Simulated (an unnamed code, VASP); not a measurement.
**PbS in VASP and in the unnamed code**

```
Pb S
1.0
     2.12075   -6.10880    0.00000
     2.12075    6.10880    0.00000
     0.00000    0.00000    4.36325
Pb S
2 2
Cartesian
  2.1207 4.5136 1.0908
  2.1207 -4.5136 3.2724
  2.1207 1.7740 1.0908
  2.1207 -1.7740 3.2724
```

Alike in both runs: task single point; functional RPBE; k mesh 7 × 7 × 6; occupations fermi-dirac, width 0.05 eV; no spin polarisation.

|  | VASP | unnamed code |
| --- | --- | --- |
| version | VASP 6.6.1 | unnamed code |
| potentials or method | VASP PAW PBE potentials, release 64 (Pb_d, S) | unnamed-code PAW |
| plane-wave cutoff (eV) | 520 | 420 |
| valence electrons in the cell | 40 | 40 |

VASP gave:

```
gap on the k mesh at the Fermi level (eV)                     : 1.43
least direct gap on the mesh (eV)                             : 1.51
pressure (GPa)                                                : -0.1
traceless stress, the component that is largest in VASP (GPa) : 0.28
rms of the force components (eV/Å)                            : 0.103
```

Q: Which values does the unnamed code return?

A: gap on the k mesh at the Fermi level (eV): 1.43; least direct gap on the mesh (eV): 1.51; pressure (GPa): 0.0; traceless stress, the component that is largest in VASP (GPa): 0.29; rms of the force components (eV/Å): 0.101.

VASP's potentials were made for PBE, not for RPBE. Atom by atom the forces differ by 0.003 eV/Å (rms over components).

Spin-orbit coupling is off throughout. Noted on the unnamed code's run: odd divisions of the mesh miss points on the zone boundary, where band edges often lie, so the gap on the mesh can be too wide.

How long it took:

- unnamed code: 7.4 s of wall time on 2 threads of an Arm Neoverse V1, started by `dft run input.yaml --threads 2 --pin off --max-ram 5120MiB --backend cpu --events-out ev --progress --plain --runs-dir out`.

Each time is that of a single run on a host shared with other jobs, which can slow it. A run may also have computed things that aren't shown. The unnamed code was a development build. These times show the scale of the cost.
